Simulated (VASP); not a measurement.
Write the native input for VASP 6.6.1 that does the following.

```
Task                   : single point
Functional             : PBE
Dispersion             : D3(BJ)
Potentials or basis    : VASP PAW PBE potentials, release 64 (Mo_sv, Te)
Cutoff                 : 400 eV
k mesh                 : 9 × 9 × 1
Occupations            : gaussian, width 0.02 eV
Spin                   : no spin polarisation
Dipole correction      : yes
Further INCAR settings : ALGO = Normal; EDIFF = 1e-06; NBANDS = 20; NELMDL = -8
```

The structure of Te2Mo lies in POSCAR:

```
Te2Mo
1.0
    3.7150000000      0.0000000000      0.0000000000
   -1.8575000000      3.2172843751      0.0000000000
    0.0000000000      0.0000000000     32.0000000000
Mo Te
1 2
Direct
    0.0000000000      0.0000000000      0.5000000000
    0.3333333333      0.6666666667      0.5523437500
    0.3333333333      0.6666666667      0.4476562500
```

One way to write it, as run:

INCAR

```
PREC = Accurate ; ENCUT = 400
EDIFF = 1E-6 ; ISMEAR = 0
SIGMA = 0.02 ; LREAL = F
LASPH = T ; NELM = 120
ALGO = Normal ; ISIF = 2
LWAVE = F ; LCHARG = T
LDIPOL = T ; IDIPOL = 3
DIPOL = 0.5 0.5 0.500 ; GGA = PE
IVDW = 12 ; LELF = T
LVHAR = T ; LVACPOTAV = T
NBANDS = 20 ; GGA_COMPAT = F
NELMDL = -8
```

KPOINTS

```
Automatic mesh
0
Gamma
  9 9 1
```

Potentials or basis: VASP PAW PBE potentials, release 64 (Mo_sv, Te).

Run with:

```bash
$ cat potpaw_PBE.64/Mo_sv/POTCAR potpaw_PBE.64/Te/POTCAR > POTCAR
$ mpirun -np 1 vasp_std > vasp.out
```

Results of the run:

```json
{"Largest force": "1.039 eV/Å", "Band gap on the k mesh": "0.42 eV (least direct gap 0.70 eV)", "Dispersion energy per atom": "-0.367 eV", "Ionisation potential of the upper face": "5.03 eV"}
```

Caveat: spin-orbit coupling is left out, which moves the levels of the heavy elements.

Run time: 2.4 min on 1 thread of Intel(R) Xeon(R) Processor (Emerald Rapids) (shared host), peak memory 0.35 GiB.
